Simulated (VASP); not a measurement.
# NiSO in VASP: a series of runs, part 2 of 2

VASP 6.6.1.

## 3. Single point, PBE

This run uses another cell than the first one.

The input, INCAR:

```
  ALGO = Normal
  DIPOL = 0.5 0.5 0.309
  EDIFF = 1E-7
  ENCUT = 520
  GGA = PE
  IDIPOL = 3
  ISIF = 2
  ISMEAR = -1
  LASPH = T
  LCHARG = F
  LDIPOL = T
  LREAL = F
  LWAVE = F
  NBANDS = 18
  NELM = 100
  PREC = Accurate
  SIGMA = 0.02
```

The input, KPOINTS:

```
k-points
0
Gamma
  12 12 1
```

The input, POSCAR:

```
NiSO
1.0
    2.9272001183      0.0000000000      0.0000000000
   -1.4636000592      2.5350296644      0.0000000000
    0.0000000000      0.0000000000     29.0965856008
Ni O S
1 1 1
Direct
    0.3333333333      0.6666666667      0.3162966998
    0.6666666667      0.3333333333      0.3496163956
    0.6666666667      0.3333333333      0.2620308349
```

Potentials or basis: VASP PAW PBE potentials, release 64 (Ni, O, S).

Launch:

```
> cat potpaw_PBE.64/Ni/POTCAR potpaw_PBE.64/O/POTCAR potpaw_PBE.64/S/POTCAR > POTCAR
> mpirun -np 1 vasp_std > vasp.out
```

OUTCAR:

```text
EDIFF = 1E-7
   ENCUT = 520
   GGA = PE
   ISIF = 2
   ISMEAR = -1
   LASPH = T
   LREAL = F
   NELM = 100
   PREC = Accurate

 ion  position               nearest neighbor table
   1  0.333  0.667  0.316-   2 1.95   2 1.95   2 1.95   3 2.31   3 2.31   3 2.31
   2  0.667  0.333  0.350-   1 1.95   1 1.95   1 1.95
   3  0.667  0.333  0.262-   1 2.31   1 2.31   1 2.31

  LATTYP: Found a hexagonal cell.
 ALAT       =     2.9272001183
 C/A-ratio  =     9.9400739358

  Lattice vectors:

 A1 = (   2.9272001183,   0.0000000000,   0.0000000000)
 A2 = (  -1.4636000592,   2.5350296644,   0.0000000000)
 A3 = (   0.0000000000,   0.0000000000,  29.0965856008)

Analysis of symmetry for initial positions (statically):
=====================================================================
 Subroutine PRICEL returns:
 Original cell was already a primitive cell.

 Routine SETGRP: Setting up the symmetry group for a
 hexagonal supercell.

 Subroutine GETGRP returns: Found  6 space group operations
 (whereof  6 operations were pure point group operations)
 out of a pool of 24 trial point group operations.
[... 164 lines left out ...]
 cond. band min:      -4.0737512355   @ k =   0.2500   0.2500   0.0000
 fundamental gap:      0.0275042699
 Fermi energy:        -4.0990475993

 k-point     1 :       0.0000    0.0000    0.0000
  band No.  band energies     occupation
      1     -22.8398      2.00000
      2     -19.2410      2.00000
      3     -10.3546      2.00000
      4      -8.4833      2.00000
      5      -8.4833      2.00000
      6      -7.3272      2.00000
[... 376 lines left out ...]
      5      -9.2559      2.00000
      6      -8.6126      2.00000
[... 10 lines left out ...]
     17       7.2979      0.00000
     18       7.8358      0.00000

------------------------ aborting loop because EDIFF is reached ----------------------------------------

 vacuum level on the upper side and lower side of the slab       (xc-potential included)         1.084        -1.105

  FORCE on cell =-STRESS in cart. coord.  units (eV):
  Direction    XX          YY          ZZ          XY          YZ          ZX
  --------------------------------------------------------------------------------------
  -------------------------------------------------------------------------------------
  Total        0.0625024      0.0625024     -0.0032102     -0.0000000      0.0000000      0.0000000
  in kB        0.4637986      0.4637986     -0.0238216     -0.0000000      0.0000000      0.0000000
  external PRESSURE =       0.3012586 kB  Pullay stress =       0.0000000 kB

 VOLUME and BASIS-vectors are now :
 -----------------------------------------------------------------------------
  energy-cutoff  :      520.00
  volume of cell :      215.91
      direct lattice vectors                 reciprocal lattice vectors
     2.927200118  0.000000000  0.000000000     0.341623381  0.197236351  0.000000000
    -1.463600059  2.535029664  0.000000000     0.000000000  0.394472701  0.000000000
     0.000000000  0.000000000 29.096585601     0.000000000  0.000000000  0.034368294

 POSITION                                       TOTAL-FORCE (eV/Angst)
 -----------------------------------------------------------------------------------
     -0.00000      1.69002      9.20315        -0.000000      0.000000     -0.021024
      1.46360      0.84501     10.17264         0.000000      0.000000      0.022869
      1.46360      0.84501      7.62420         0.000000     -0.000000     -0.001844
 -----------------------------------------------------------------------------------
    total drift:                               -0.000000     -0.000000     -0.000658

  FREE ENERGIE OF THE ION-ELECTRON SYSTEM (eV)
  ---------------------------------------------------
  free  energy   TOTEN  =       -14.3881292607 eV

  energy  without entropy=      -14.3780321109  energy(sigma->0) =      -14.38308069

 vacuum level on the upper side and lower side of the slab         3.224         0.994
```

OSZICAR:

```text
N       E                     dE             d eps       ncg     rms          rms(c)
DAV:   1     0.177621250082E+03    0.17762E+03   -0.81131E+03   684   0.931E+02
DAV:   2     0.899065362026E+01   -0.16863E+03   -0.15768E+03   914   0.223E+02
DAV:   3    -0.186721524351E+02   -0.27663E+02   -0.27101E+02   856   0.998E+01
[... 22 lines left out ...]
DAV:  26    -0.143881285818E+02   -0.32147E-06   -0.27311E-08   736   0.172E-03    0.192E-04
DAV:  27    -0.143881289613E+02   -0.37956E-06   -0.19846E-08   626   0.153E-03    0.226E-04
DAV:  28    -0.143881290625E+02   -0.10122E-06   -0.21216E-09   686   0.610E-04    0.133E-04
DAV:  29    -0.143881292002E+02   -0.13767E-06   -0.25099E-09   610   0.295E-04    0.964E-05
DAV:  30    -0.143881292607E+02   -0.60453E-07   -0.93196E-10   640   0.320E-04
   1 F= -.14388129E+02 E0= -.14383081E+02  d E =-.100971E-01
```

Run time: 3.9 min. Hardware: 1 thread of AMD EPYC 7R43 (Zen 3), shared host; peak memory 0.32 GiB.

Results:

- Free energy: -14.3881 eV
- Largest force: 0.023 eV/Å
- Band gap on the k mesh: zero (bands 11 and 12 overlap by 0.62 eV)

Forces in eV/Å, atoms in the order of the input:
```
Ni   0.000  0.000 -0.021
O    0.000  0.000  0.023
S    0.000  0.000 -0.002
```

Levels at points of the mesh, in eV from the Fermi level:
| k point | band 9 | band 10 | band 11 | band 12 | band 13 | band 14 |
| --- | --- | --- | --- | --- | --- | --- |
| (0.00, 0.00, 0.00) | -0.73 | 0.39 | 0.39 | 1.77 | 1.77 | 4.36 |
| (0.50, 0.00, 0.00) | -1.79 | -1.19 | -1.02 | 0.46 | 1.05 | 5.01 |

Caveat: the run has no spin polarisation; semilocal functionals often make such compounds metallic where correlation or magnetic order opens a gap, which also shifts bond lengths.
